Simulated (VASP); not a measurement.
# Ni3O4 (Amm2) in VASP: further runs

Runs on Ni3O4. Level: PBEsol. Tasks: single point.

Everything below comes from runs of VASP 6.6.1. Logs are shortened: lines on timing, memory, paths and dates and some standing lists are left out, and cuts for length are marked.

## Step 1: The cell of the first run

The structure is orthorhombic, space group Amm2 (No. 38). The conventional cell has a = 2.847 Å, b = 7.848 Å, c = 5.848 Å, α = 90.00°, β = 90.00°, γ = 90.00°. Within 2.6 Å of Ni (site symmetry m) lie 6 O at 1.97 to 2.04 Å. Ni (site symmetry mm2) has 6 O at 1.83 to 1.95 Å within 2.4 Å. O (site symmetry mm2) has 4 Ni at 1.83 to 1.98 Å and 1 O at 2.48 Å within 2.5 Å. Within 2.7 Å of O (site symmetry mm2) lie 4 Ni at 1.95 to 1.97 Å and 5 O at 2.48 to 2.68 Å. O (site symmetry m) has 5 Ni at 1.86 to 2.04 Å within 2.5 Å.

## Step 2: Single point, PBEsol (atoms displaced along a vibrational mode)

Contents of INCAR:

```
SYSTEM = Ni3O4
ALGO = Normal ; EDIFF = 1E-6
ENCUT = 520 ; GGA = PS
ISIF = 2 ; ISMEAR = 0
LASPH = .TRUE. ; LCHARG = .TRUE.
LELF = .TRUE. ; LREAL = .FALSE.
LVHAR = .TRUE. ; LWAVE = .FALSE.
NBANDS = 36 ; NELM = 100
PREC = Accurate ; SIGMA = 0.15
```

Contents of KPOINTS:

```
k-points
0
G
  8 8 14
  0 0 0
```

Contents of POSCAR:

```
Ni3O4
1.0
    2.9242323582     -3.9238236797      0.0000000000
    2.9242323582      3.9238236797      0.0000000000
    0.0000000000      0.0000000000      2.8472645958
Ni O
3 4
Direct
    0.5003206885     -0.0003437147      0.5000000000
   -0.0003437147      0.5003206885      0.5000000000
   -0.0054737493     -0.0054737493      0.0000000000
    0.7981479853      0.7981479853      0.5000000000
    0.2223702201      0.2223702201      0.5000000000
    0.2369879886      0.7626590940      0.0000000000
    0.7626590940      0.2369879886      0.0000000000
```

Potentials or basis: VASP PAW PBE potentials, release 64 (Ni, O).

On the command line:

```
cat potpaw_PBE.64/Ni/POTCAR potpaw_PBE.64/O/POTCAR > POTCAR
mpirun -np 1 vasp_std > vasp.out
```

OUTCAR:

```text
SYSTEM = Ni3O4
   EDIFF = 1E-6
   ENCUT = 520
   GGA = PS
   ISIF = 2
   ISMEAR = 0
   LASPH = .TRUE.
   LREAL = .FALSE.
   NELM = 100
   PREC = Accurate

 ion  position               nearest neighbor table
   1  0.500  1.000  0.500-   5 1.97   4 1.98   7 2.04   7 2.04   6 2.04   6 2.04   3 2.81   3 2.81
                             3 2.85   3 2.85   2 2.92   2 2.92
   2  1.000  0.500  0.500-   5 1.97   4 1.98   6 2.04   6 2.04   7 2.04   7 2.04   3 2.81   3 2.81
                             3 2.85   3 2.85   1 2.92   1 2.92
   3  0.995  0.995  0.000-   4 1.83   4 1.83   7 1.86   6 1.86   5 1.95   5 1.95   1 2.81   2 2.81
                             1 2.81   2 2.81   2 2.85   2 2.85   1 2.85   1 2.85
   4  0.798  0.798  0.500-   3 1.83   3 1.83   1 1.98   2 1.98
   5  0.222  0.222  0.500-   3 1.95   3 1.95   1 1.97   2 1.97
   6  0.237  0.763  0.000-   3 1.86   2 2.04   2 2.04   1 2.04   1 2.04
   7  0.763  0.237  0.000-   3 1.86   1 2.04   1 2.04   2 2.04   2 2.04

  LATTYP: Found a base centered orthorhombic cell.
 ALAT       =     5.8484647164
 B/A-ratio  =     1.3418303332
 C/A-ratio  =     0.4868396637

  Lattice vectors:

 A1 = (   2.9242323582,  -3.9238236797,   0.0000000000)
 A2 = (   2.9242323582,   3.9238236797,   0.0000000000)
 A3 = (   0.0000000000,   0.0000000000,   2.8472645958)

Analysis of symmetry for initial positions (statically):
=====================================================================
 Subroutine PRICEL returns:
 Original cell was already a primitive cell.

 Routine SETGRP: Setting up the symmetry group for a
 base centered orthorhombic supercell.

 Subroutine GETGRP returns: Found  4 space group operations
 (whereof  4 operations were pure point group operations)
 out of a pool of  8 trial point group operations.

The static configuration has the point symmetry C_2v.

Analysis of symmetry for dynamics (positions and initial velocities):
=====================================================================
 Subroutine PRICEL returns:
 Original cell was already a primitive cell.

 Routine SETGRP: Setting up the symmetry group for a
 base centered orthorhombic supercell.

 Subroutine GETGRP returns: Found  4 space group operations
 (whereof  4 operations were pure point group operations)
 out of a pool of  8 trial point group operations.

The dynamic configuration has the point symmetry C_2v.

 Subroutine INISYM returns: Found  4 space group operations
 (whereof  4 operations are pure point group operations),
 and found     1 'primitive' translations

----------------------------------------------------------------------------------------

                                     Primitive cell

  volume of cell :      65.3400

  direct lattice vectors                    reciprocal lattice vectors
     2.924232358 -3.923823680  0.000000000     0.170985045 -0.127426725  0.000000000
     2.924232358  3.923823680  0.000000000     0.170985045  0.127426725  0.000000000
     0.000000000  0.000000000  2.847264596     0.000000000  0.000000000  0.351214285

  length of vectors
     4.893621068  4.893621068  2.847264596     0.213245060  0.213245060  0.351214285

  position of ions in fractional coordinates (direct lattice)
     0.500320688  0.999656285  0.500000000
     0.999656285  0.500320688  0.500000000
     0.994526251  0.994526251  0.000000000
     0.798147985  0.798147985  0.500000000
     0.222370220  0.222370220  0.500000000
     0.236987989  0.762659094  0.000000000
     0.762659094  0.236987989  0.000000000

  ion indices of the primitive-cell ions
   primitive index   ion index
                 1           1
                 2           2
                 3           3
                 4           4
                 5           5
                 6           6
                 7           7

----------------------------------------------------------------------------------------

 KPOINTS: k-points

Automatic generation of k-mesh.
 Grid dimensions read from file:
 generate k-points for:    8    8   14

 Generating k-lattice:

  Cartesian coordinates                     Fractional coordinates (reciprocal lattice)
     0.021373131 -0.015928341  0.000000000     0.125000000  0.000000000  0.000000000
     0.021373131  0.015928341  0.000000000     0.000000000  0.125000000  0.000000000
     0.000000000  0.000000000  0.025086735     0.000000000  0.000000000  0.071428571

  Length of vectors
     0.026655633  0.026655633  0.025086735

  Shift w.r.t. Gamma in fractional coordinates (k-lattice)
     0.000000000  0.000000000  0.000000000

 Subroutine IBZKPT returns following result:
 ===========================================

 Found    168 irreducible k-points:

 Following reciprocal coordinates:
            Coordinates               Weight
  0.000000  0.000000  0.000000      1.000000
  0.125000  0.000000  0.000000      4.000000
  0.250000  0.000000  0.000000      4.000000
  0.375000 -0.000000  0.000000      4.000000
  0.500000  0.000000  0.000000      2.000000
  0.125000  0.125000  0.000000      2.000000
[... 16 lines left out ...]
  0.125000  0.000000  0.071429      8.000000
  0.250000  0.000000  0.071429      8.000000
 [... further k-points ...]
   k-points           NKPTS =    168   k-points in BZ     NKDIM =    168   number of bands    NBANDS=     36
   number of dos      NEDOS =    301   number of ions     NIONS =      7
   total plane-waves  NPLWV =  31104
   dimension x,y,z NGX =    36 NGY =   36 NGZ =   24
   dimension x,y,z NGXF=    72 NGYF=   72 NGZF=   48
   ions per type =               3   4
   NGX,Y,Z   is equivalent  to a cutoff of  12.23, 12.23, 14.01 a.u.
   NGXF,Y,Z  is equivalent  to a cutoff of  24.46, 24.46, 28.03 a.u.
 SYSTEM =  Ni3O4
   PREC   = accura    normal or accurate (medium, high low for compatibility)
   ISTART =      0    job   : 0-new  1-cont  2-samecut
   ICHARG =      2    charge: 1-file 2-atom 10-const
   ISPIN  =      1    spin polarized calculation?
   LNONCOLLINEAR =      F non collinear calculations
   LSORBIT =      F    spin-orbit coupling
   LASPH  =      T    aspherical Exc in radial PAW
   ENCUT  =  520.0 eV  38.22 Ry    6.18 a.u.   9.10  9.10  5.29*2*pi/ulx,y,z
   NELM   =    100;   NELMIN=  2; NELMDL= -5     # of ELM steps
   EDIFF  = 0.1E-05   stopping-criterion for ELM
   LREAL  =      F    real-space projection
   EDIFFG = 0.1E-04   stopping-criterion for IOM
   NSW    =      0    number of steps for IOM
   IBRION =     -1    ionic relax: 0-MD 1-quasi-New 2-CG
   NFREE  =      0    steps in history (QN), initial steepest desc. (CG)
   ISIF   =      2    stress and relaxation
   ISYM   =      2    0-nonsym 1-usesym 2-fastsym
   POTIM  = 0.5000    time-step for ionic-motion
   TEBEG  =    0.0;   TEEND  =   0.0 temperature during run
   PSTRESS=    0.0 pullay stress
   NELECT =      54.0000    total number of electrons
   NUPDOWN=      -1.0000    fix difference up-down
   EMIN   =  10.00;   EMAX   =-10.00  energy-range for DOS
   EFERMI =   0.00;   METHOD = LEGACY
   ISMEAR =     0;   SIGMA  =   0.15  broadening in eV -4-tet -1-fermi 0-gaus
   EFERMI_NEDOS =   21; number of points for ismear=-14 and -15
   IALGO  =     38    algorithm
   IMIX   =      4    mixing-type and parameters
     AMIX     =   0.40;   BMIX     =  1.00
     AMIX_MAG =   1.60;   BMIX_MAG =  1.00
  volume/ion in A,a.u.               =       9.33        62.99
  Fermi-wavevector in a.u.,A,eV,Ry     =   1.536313  2.903210 32.113252  2.360257
  Thomas-Fermi vector in A             =   2.642979
   LORBIT       =      0    0 simple, 1 ext, 2 COOP (PROOUT), +10 PAW based schemes
   GGA     = PS    functional components
   LHFCALC =     F    Hartree Fock is set to
   AEXX    =    0.0000 exact exchange contribution
   IVDW    =     0    specifies the selected vdW correction
   LEPSILON=     F    determine dielectric tensor
   LRPA    =     F    only Hartree local field effects (RPA)
 non-spin polarized calculation
 Gauss-broadening in eV      SIGMA  =   0.15
  energy-cutoff  :      520.00
  volume of cell :       65.34
 maximum number of plane-waves:      1781
   NGX = 19   NGY = 19   NGZ = 11

 number of electron      54.0000027 magnetization

 Free energy of the ion-electron system (eV)
  ---------------------------------------------------
  ext. energy  EPLUGINS =         0.00000000
  ---------------------------------------------------
  free energy    TOTEN  =       -44.15095011 eV

  energy without entropy =      -44.09651666  energy(sigma->0) =      -44.12373338

 E-fermi :   6.4398     XC(G=0): -12.2449

 val. band max:        6.4372962575   @ k =  -0.3750   0.2500   0.2857
 cond. band min:       6.4401291390   @ k =  -0.3750   0.3750   0.0714
 fundamental gap:      0.0028328815
 Fermi energy:         6.4398264705

 k-point     1 :       0.0000    0.0000    0.0000
  band No.  band energies     occupation
      1     -14.5085      2.00000
      2     -12.7347      2.00000
      3     -12.6883      2.00000
      4     -12.2422      2.00000
      5      -2.2154      2.00000
      6      -1.3483      2.00000
[... 28 lines left out ...]
     35      15.6656      0.00000
     36      17.5578      0.00000

 k-point     2 :       0.1250    0.0000    0.0000
  band No.  band energies     occupation
      1     -14.4704      2.00000
      2     -12.7958      2.00000
      3     -12.6754      2.00000
      4     -12.2544      2.00000
      5      -2.1038      2.00000
      6      -1.2582      2.00000
[... 28 lines left out ...]
     35      15.8262      0.00000
     36      17.5382      0.00000

 k-point     3 :       0.2500    0.0000    0.0000
  band No.  band energies     occupation
      1     -14.3670      2.00000
      2     -12.9376      2.00000
      3     -12.6662      2.00000
      4     -12.2783      2.00000
      5      -1.8139      2.00000
      6      -0.9921      2.00000
[... 28 lines left out ...]
     35      16.1410      0.00000
     36      17.5784      0.00000
[... 742 lines left out ...]
 k-point    23 :       0.1250    0.0000    0.0714
  band No.  band energies     occupation
      1     -14.4243      2.00000
      2     -12.7827      2.00000
      3     -12.6680      2.00000
      4     -12.2476      2.00000
      5      -2.0408      2.00000
      6      -1.1983      2.00000
[... 28 lines left out ...]
     35      15.9688      0.00000
     36      17.5115      0.00000

 k-point    24 :       0.2500    0.0000    0.0714
  band No.  band energies     occupation
      1     -14.3225      2.00000
      2     -12.9197      2.00000
      3     -12.6593      2.00000
      4     -12.2715      2.00000
      5      -1.7608      2.00000
      6      -0.9438      2.00000
[... 28 lines left out ...]
     35      16.2682      0.00000
     36      17.5830      0.00000

 [... further k-points ...]
[... 5 lines left out ...]
  --------------------------------------------------------------------------------------
  -------------------------------------------------------------------------------------
  Total        0.2222591      0.0753020      0.6976412      0.0000000      0.0000000      0.0000000
  in kB        5.4499305      1.8464527     17.1065931      0.0000000      0.0000000      0.0000000
  external PRESSURE =       8.1343254 kB  Pullay stress =       0.0000000 kB

 VOLUME and BASIS-vectors are now :
 -----------------------------------------------------------------------------
  energy-cutoff  :      520.00
  volume of cell :       65.34
      direct lattice vectors                 reciprocal lattice vectors
     2.924232358 -3.923823680  0.000000000     0.170985045 -0.127426725  0.000000000
     2.924232358  3.923823680  0.000000000     0.170985045  0.127426725  0.000000000
     0.000000000  0.000000000  2.847264596     0.000000000  0.000000000  0.351214285

 POSITION                                       TOTAL-FORCE (eV/Angst)
 -----------------------------------------------------------------------------------
      4.38628      1.95930      1.42363         0.002106      0.189532      0.000000
      4.38628     -1.95930      1.42363         0.002106     -0.189532      0.000000
      5.81645      0.00000      0.00000         2.304361      0.000000      0.000000
      4.66794      0.00000      1.42363        -1.386821      0.000000      0.000000
      1.30052      0.00000      1.42363        -0.968740      0.000000      0.000000
      2.92320      2.06264      0.00000         0.023494     -0.057672      0.000000
      2.92320     -2.06264      0.00000         0.023494      0.057672      0.000000
 -----------------------------------------------------------------------------------
    total drift:                                0.000011     -0.000000     -0.000000

  FREE ENERGIE OF THE ION-ELECTRON SYSTEM (eV)
  ---------------------------------------------------
  free  energy   TOTEN  =       -44.1509501132 eV

  energy  without entropy=      -44.0965166558  energy(sigma->0) =      -44.12373338
```

It took 9.2 min on 1 thread of Intel Xeon Platinum 8488C (Sapphire Rapids), shared host; peak memory 0.4 GiB.

What came out:

- Free energy: -44.1510 eV
- Pressure: 0.8 GPa
- Largest force: 2.304 eV/Å
- Band gap on the k mesh: zero (bands 27 and 28 overlap by 0.31 eV)

Forces in eV/Å, atoms in the order of the input:
```
Ni   0.002  0.190  0.000
Ni   0.002 -0.190  0.000
Ni   2.304  0.000  0.000
O   -1.387  0.000  0.000
O   -0.969  0.000  0.000
O    0.023 -0.058  0.000
O    0.023  0.058  0.000
```

Caveat: the cell differs from its parent crystal (atoms displaced along a vibrational mode); the PAW data sets were made with another functional, which shifts forces and pressure a little; the run has no spin polarisation; semilocal functionals often make such compounds metallic where correlation or magnetic order opens a gap, which also shifts bond lengths.

## Step 3: Single point, PBEsol (atoms displaced along a vibrational mode)

Contents of INCAR:

```
ALGO     = Fast           # electronic algorithm
EDIFF    = 1E-7           # SCF threshold, eV
ENCUT    = 520            # plane-wave cutoff, eV
GGA      = PS             # functional
ISIF     = 2              # what is computed and relaxed
ISMEAR   = 0              # smearing method
LASPH    = True           # aspherical terms in the spheres
LCHARG   = True           # write CHGCAR
LELF     = True           # ELF
LREAL    = False          # projectors in reciprocal space
LVHAR    = True         
LWAVE    = False          # write WAVECAR
NBANDS   = 36             # bands
NELM     = 100            # most SCF steps
PREC     = Accurate       # precision mode
SIGMA    = 0.15           # smearing width, eV
```

Contents of KPOINTS:

```
k-points
0
Gamma
  8 8 14
```

Contents of POSCAR:

```
Ni3O4
1.0
    2.9242323582     -3.9238236797      0.0000000000
    2.9242323582      3.9238236797      0.0000000000
    0.0000000000      0.0000000000      2.8472645958
Ni O
3 4
Direct
    0.4998396557      0.0001718573      0.5000000000
    0.0001718573      0.4998396557      0.5000000000
    0.0027368747      0.0027368747      0.0000000000
    0.7827593313      0.7827593313      0.5000000000
    0.2069815661      0.2069815661      0.5000000000
    0.2372526766      0.7629237820      0.0000000000
    0.7629237820      0.2372526766      0.0000000000
```

Potentials or basis: VASP PAW PBE potentials, release 64 (Ni, O).

On the command line:

```
cat potpaw_PBE.64/Ni/POTCAR potpaw_PBE.64/O/POTCAR > POTCAR
mpirun -np 1 vasp_std > vasp.out
```

Run time: 12 min. Hardware: 1 thread of Oxide Virtual Turin-like, shared host; peak memory 0.36 GiB.

The run converged. Its results:

| Item | Value |
| --- | --- |
| Free energy | -44.2323 eV |
| Pressure | 0.4 GPa |
| Largest force | 1.160 eV/Å |
| Band gap on the k mesh | zero (bands 27 and 28 overlap by 0.32 eV) |

Forces in eV/Å, atoms in the order of the input:
```
Ni  -0.002 -0.094  0.000
Ni  -0.002  0.094  0.000
Ni  -1.160  0.000  0.000
O    0.501  0.000  0.000
O    0.684  0.000  0.000
O   -0.011 -0.057  0.000
O   -0.011  0.057  0.000
```

Stress tensor (GPa, compression positive):
```
0.26 0.00 0.00
0.00 0.30 0.00
0.00 0.00 0.69
```

Levels at points of the mesh, in eV from the Fermi level:
```csv
k point,band 25,band 26,band 27,band 28,band 29,band 30
"(0.00, 0.00, 0.00)",-1.10,-1.01,-0.75,0.73,1.04,1.38
"(0.50, 0.00, 0.00)",-0.96,0.09,0.10,0.19,0.19,0.74
"(0.50, 0.50, 0.00)",-0.98,-0.76,-0.32,-0.11,-0.10,0.71
"(0.00, 0.00, 0.50)",-0.85,-0.57,-0.24,0.08,0.19,0.29
"(0.50, 0.00, 0.50)",-0.81,0.09,0.13,0.15,0.24,0.58
"(0.50, 0.50, 0.50)",-0.84,-0.84,-0.69,0.64,0.78,1.47
```

Caveat: the cell differs from its parent crystal (atoms displaced along a vibrational mode); the PAW data sets were made with another functional, which shifts forces and pressure a little; the run has no spin polarisation; semilocal functionals often make such compounds metallic where correlation or magnetic order opens a gap, which also shifts bond lengths.
